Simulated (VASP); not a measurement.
# Zn2Ga2O5 (an interface model) in VASP: notebook, part 2 of 2

VASP 6.6.1. The steps go on from the part before.

**3. Single point, LDA**

This run uses another cell than the first one, of 10.86 Å³/atom.

Input file INCAR:

```
PREC = Accurate
ENCUT = 520
EDIFF = 1E-6
ISMEAR = 0
SIGMA = 0.05
LREAL = Auto
LASPH = T
NELM = 80
ALGO = Normal
ISIF = 2
LWAVE = F
LCHARG = T
GGA = CA
LELF = T
LVHAR = T
NBANDS = 184
LUSENCCL = F
```

Input file KPOINTS:

```
Automatic mesh
0
Gamma
  9 5 1
```

Input file POSCAR:

```
Zn2Ga2O5
1.0
    3.0157754866      0.0000000000      0.0000000000
    0.0000000000      5.7510320013      0.0000000000
    0.0000000000      0.0000000000     22.5318422202
O Ga Zn
20 8 8
Direct
    0.5000000000      0.8578807013      0.0314575752
    0.5000000000      0.4018119279      0.0312850118
    0.0000000000      1.1246339932      0.1194869135
    0.0000000000      0.6289315465      0.1211612294
   -0.5000000000      1.3497562809      0.2076989941
   -0.5000000000      0.8971889444      0.2106907813
    0.0000000000      1.0963694247      0.2916889722
    0.0000000000      0.6443643498      0.2955907582
   -0.5000000000      1.3599424775      0.3816407549
   -0.5000000000      0.8729751271      0.3826608154
   -1.0000000000      1.5943265622      0.4696208192
   -1.0000000000      1.1304475073      0.4749074568
   -1.0000000000      0.8816256435      0.5895659246
   -1.5000000000      1.3725071337      0.5540609308
   -1.5000000000      1.0137162725      0.7101708773
   -1.0000000000      1.5162259944      0.6707025272
   -1.0000000000      0.8570645775      0.8240087246
   -1.5000000000      1.3756981131      0.7881893639
   -1.5000000000      1.1167502126      0.9042521206
   -1.0000000000      1.6127215834      0.9465225937
    0.0000000000      0.6428822558      0.0352857031
    0.5000000000      1.1285967594      0.0740638170
   -0.5000000000      0.6238241176      0.1667258581
    0.0000000000      1.1416675973      0.2042263038
   -0.5000000000      0.8528864571      0.2978156137
    0.0000000000      1.3690112131      0.3355844894
   -1.0000000000      0.8688577964      0.4277950548
   -0.5000000000      1.3767422339      0.4668754370
   -1.5000000000      1.0441372708      0.5593818151
   -1.0000000000      1.5479494536      0.5804711333
   -1.0000000000      0.8545186190      0.6785047089
   -1.5000000000      1.3435161995      0.6984487576
   -1.5000000000      1.0461781106      0.8037965600
   -1.0000000000      1.5500182847      0.8065534743
   -1.0000000000      0.9172914378      0.9138021046
   -1.5000000000      1.4020024588      0.9406377568
```

Potentials or basis: VASP PAW LDA potentials, release 64 (O, Ga_d, Zn).

The run is started by

```
cat potpaw_LDA.64/O/POTCAR potpaw_LDA.64/Ga_d/POTCAR potpaw_LDA.64/Zn/POTCAR > POTCAR
mpirun -np 1 vasp_std > vasp.out
```

OUTCAR:

```text
PREC = Accurate
   ENCUT = 520
   EDIFF = 1E-6
   ISMEAR = 0
   LREAL = Auto
   LASPH = T
   NELM = 80
   ISIF = 2
   GGA = CA

 ion  position               nearest neighbor table
   1  0.500  0.858  0.031-  22 1.83  21 1.95  21 1.95
   2  0.500  0.402  0.031-  22 1.84  36 2.04  21 2.05  21 2.05
   3  0.000  0.125  0.119-  22 1.82  22 1.82  24 1.91
   4  0.000  0.629  0.121-  23 1.82  23 1.82  21 1.94
   5  0.500  0.350  0.208-  23 1.83  24 1.93  24 1.93
   6  0.500  0.897  0.211-  23 1.86  25 1.98  24 2.07  24 2.07
   7  0.000  0.096  0.292-  26 1.85  24 1.99  25 2.06  25 2.06
   8  0.000  0.644  0.296-  26 1.82  25 1.93  25 1.93
   9  0.500  0.360  0.382-  26 1.83  26 1.83  28 1.92
  10  0.500  0.873  0.383-  27 1.82  27 1.82  25 1.92
  11  0.000  0.594  0.470-  27 1.84  28 1.96  28 1.96
  12  0.000  0.130  0.475-  27 1.84  28 2.08  28 2.08  29 2.48  29 2.48
  13  0.000  0.882  0.590-  29 1.90  29 1.90  30 1.93  31 2.01
  14  0.500  0.373  0.554-  29 1.89  30 1.91  30 1.91  28 1.96
  15  0.500  0.014  0.710-  31 1.90  31 1.90  32 1.91  33 2.12
  16  0.000  0.516  0.671-  32 1.91  32 1.91  31 1.95  30 2.04
  17  0.000  0.857  0.824-  34 1.81  33 1.91  33 1.91  35 2.05
  18  0.500  0.376  0.788-  34 1.86  34 1.86  33 1.93  32 2.03
  19  0.500  0.117  0.904-  36 1.83  35 1.91  35 1.91  33 2.30
  20  0.000  0.613  0.947-  35 1.90  36 1.94  36 1.94  21 2.01
  21  0.000  0.643  0.035-   4 1.94   1 1.95   1 1.95  20 2.01   2 2.05   2 2.05  36 2.96  36 2.96

  22  0.500  0.129  0.074-   3 1.82   3 1.82   1 1.83   2 1.84
  23  0.500  0.624  0.167-   4 1.82   4 1.82   5 1.83   6 1.86
  24  0.000  0.142  0.204-   3 1.91   5 1.93   5 1.93   7 1.99   6 2.07   6 2.07
  25  0.500  0.853  0.298-  10 1.92   8 1.93   8 1.93   6 1.98   7 2.06   7 2.06
  26  0.000  0.369  0.336-   8 1.82   9 1.83   9 1.83   7 1.85
  27  0.000  0.869  0.428-  10 1.82  10 1.82  11 1.84  12 1.84
  28  0.500  0.377  0.467-   9 1.92  11 1.96  11 1.96  14 1.96  12 2.08  12 2.08  29 2.83
  29  0.500  0.044  0.559-  14 1.89  13 1.90  13 1.90  12 2.48  12 2.48  28 2.83
  30  0.000  0.548  0.580-  14 1.91  14 1.91  13 1.93  16 2.04  31 2.83
  31  0.000  0.855  0.679-  15 1.90  15 1.90  16 1.95  13 2.01  30 2.83
  32  0.500  0.344  0.698-  16 1.91  16 1.91  15 1.91  18 2.03  33 2.93
  33  0.500  0.046  0.804-  17 1.91  17 1.91  18 1.93  15 2.12  19 2.30  32 2.93  35 2.99  35 2.99

[... 229 lines left out ...]
   LRPA    =     F    only Hartree local field effects (RPA)
 non-spin polarized calculation
 Gauss-broadening in eV      SIGMA  =   0.05
  energy-cutoff  :      520.00
  volume of cell :      390.79
 maximum number of plane-waves:     10577
 NGX is ok and might be reduce to    24

 number of electron     320.0000151 magnetization

 Free energy of the ion-electron system (eV)
  ---------------------------------------------------
  ext. energy  EPLUGINS =         0.00000000
  ---------------------------------------------------
  free energy    TOTEN  =      -218.91473073 eV

  energy without entropy =     -218.91473073  energy(sigma->0) =     -218.91473073

 E-fermi :   3.6038     XC(G=0): -11.9533

 val. band max:        3.3741179299   @ k =   0.0000   0.0000   0.0000
 cond. band min:       4.1476463305   @ k =   0.0000   0.0000   0.0000
 fundamental gap:      0.7735284006
 Fermi energy:         3.6037866566

 k-point     1 :       0.0000    0.0000    0.0000
  band No.  band energies     occupation
      1     -16.5991      2.00000
      2     -16.2473      2.00000
      3     -15.9668      2.00000
      4     -15.6114      2.00000
      5     -15.4509      2.00000
      6     -15.4240      2.00000
[... 2614 lines left out ...]
    171       9.5709      0.00000
    172       9.7374      0.00000
 [bands above 172 left out]

------------------------ aborting loop because EDIFF is reached ----------------------------------------

  FORCE on cell =-STRESS in cart. coord.  units (eV):
  Direction    XX          YY          ZZ          XY          YZ          ZX
  --------------------------------------------------------------------------------------
  -------------------------------------------------------------------------------------
  Total       12.8976266      2.8147991      3.1542120      0.0000000      1.8639497      0.0000000
  in kB       52.8784711     11.5402837     12.9318294      0.0000000      7.6419338      0.0000000
  external PRESSURE =      25.7835281 kB  Pullay stress =       0.0000000 kB

 VOLUME and BASIS-vectors are now :
 -----------------------------------------------------------------------------
  energy-cutoff  :      520.00
  volume of cell :      390.79
      direct lattice vectors                 reciprocal lattice vectors
     3.015775487  0.000000000  0.000000000     0.331589671  0.000000000  0.000000000
     0.000000000  5.751032001  0.000000000     0.000000000  0.173881835  0.000000000
     0.000000000  0.000000000 22.531842220     0.000000000  0.000000000  0.044381635

 POSITION                                       TOTAL-FORCE (eV/Angst)
 -----------------------------------------------------------------------------------
      1.50789      4.93370      0.70880         0.000000     -0.015871     -0.055647
      1.50789      2.31083      0.70491         0.000000      0.039181     -0.028897
      0.00000      0.71677      2.69226         0.000000     -0.003661      0.068905
      0.00000      3.61701      2.72999         0.000000      0.002267     -0.064012
      1.50789      2.01146      4.67984         0.000000     -0.013029      0.060825
      1.50789      5.15976      4.74725         0.000000      0.045048      0.007714
[... 28 lines left out ...]
      0.00000      5.27537     20.58964         0.000000     -0.037764      0.024349
      1.50789      2.31193     21.19430         0.000000      0.009570     -0.008330
 -----------------------------------------------------------------------------------
    total drift:                                0.000000      0.015266      0.019038

  FREE ENERGIE OF THE ION-ELECTRON SYSTEM (eV)
  ---------------------------------------------------
  free  energy   TOTEN  =      -218.9147307275 eV

  energy  without entropy=     -218.9147307275  energy(sigma->0) =     -218.91473073
```

Wall time 13 min (1 × NVIDIA H100 80GB with 1 thread of AMD EPYC 7R13 (Zen 3), shared host); peak memory 1.9 GiB.

Results:

```
Free energy            : -218.9147 eV
Pressure               : 2.6 GPa
Largest force          : 0.090 eV/Å
Band gap on the k mesh : 0.77 eV
```

Forces in eV/Å, atoms in the order of the input:
```
O    0.000 -0.016 -0.056
O    0.000  0.039 -0.029
O    0.000 -0.004  0.069
O    0.000  0.002 -0.064
O    0.000 -0.013  0.061
O    0.000  0.045  0.008
O    0.000 -0.047 -0.004
O    0.000  0.013 -0.066
O    0.000 -0.007  0.065
O    0.000  0.009 -0.060
O    0.000 -0.012  0.045
O    0.000  0.063  0.064
O    0.000 -0.016  0.018
O    0.000  0.006  0.011
O    0.000  0.000  0.044
O    0.000  0.014 -0.032
O    0.000  0.037  0.038
O    0.000 -0.059 -0.018
O    0.000  0.012 -0.049
O    0.000  0.024 -0.028
Ga   0.000 -0.006 -0.010
Ga   0.000  0.005 -0.019
Ga   0.000  0.011  0.007
Ga   0.000 -0.032  0.003
Ga   0.000  0.029 -0.001
Ga   0.000 -0.017 -0.012
Ga   0.000 -0.008  0.011
Ga   0.000 -0.028  0.005
Zn   0.000 -0.002 -0.029
Zn   0.000  0.003  0.016
Zn   0.000 -0.018 -0.008
Zn   0.000 -0.008 -0.001
Zn   0.000  0.018 -0.016
Zn   0.000 -0.012  0.021
Zn   0.000 -0.038  0.024
Zn   0.000  0.010 -0.008
```

Levels at points of the mesh, in eV from the valence-band top:
```csv
k point,band 157,band 158,band 159,band 160,band 161,band 162,band 163,band 164
"(0.00, 0.00, 0.00)",-0.67,-0.45,-0.23,0.00,0.77,1.71,1.83,3.11
```

Caveat: semilocal functionals underestimate gaps, and a narrow one can read as zero.
